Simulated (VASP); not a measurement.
Wanted: the native input for a VASP 6.6.1 run.

| Property | Result |
| --- | --- |
| Task | single point |
| Functional | PBE |
| Potentials or basis | VASP PAW PBE potentials, release 64 (Si, Ge_d) |
| Cutoff | 500 eV |
| k mesh | 5 × 5 × 5 |
| Occupations | gaussian, width 0.2 eV |
| Spin | no spin polarisation |
| Dipole correction | no |
| Further INCAR settings | ALGO = Normal; EDIFF = 1e-06; NBANDS = 21 |

The structure of Si3Ge lies in POSCAR:

```
Si3Ge
1.0
    4.0111786706      0.0000000000      0.0000000000
    0.0000000000      4.0111786706      0.0000000000
    0.0000000000      0.0000000000      4.0111786706
Si Ge
3 1
Direct
    0.0000000000      0.5000000000      0.5000000000
    0.5000000000      0.5000000000      0.0000000000
    0.5000000000      0.0000000000      0.5000000000
    0.0000000000      0.0000000000      0.0000000000
```

The cell was generated, and may not be a known phase.

One way to write it, as run:

INCAR

```
SYSTEM = Si3Ge
PREC = Accurate ; ENCUT = 500
EDIFF = 1E-6 ; ISMEAR = 0
SIGMA = 0.2 ; LREAL = .FALSE.
LASPH = .TRUE. ; NELM = 120
ALGO = Normal ; ISIF = 2
LWAVE = .FALSE. ; LCHARG = .FALSE.
GGA = PE ; NBANDS = 21
GGA_COMPAT = .FALSE.
```

KPOINTS

```
Automatic mesh
0
G
  5 5 5
  0 0 0
```

Potentials or basis: VASP PAW PBE potentials, release 64 (Si, Ge_d).

Run with:

```bash
$ cat potpaw_PBE.64/Si/POTCAR potpaw_PBE.64/Ge_d/POTCAR > POTCAR
$ mpirun -np 1 vasp_std > vasp.out
```

It gave:

```json
{"Pressure": "-0.3 GPa", "Band gap on the k mesh": "zero (bands 13 and 14 overlap by 3.59 eV)"}
```

Run time: 7.5 s on 1 thread of Intel Xeon 8481C, on a shared host, peak memory 0.17 GiB.
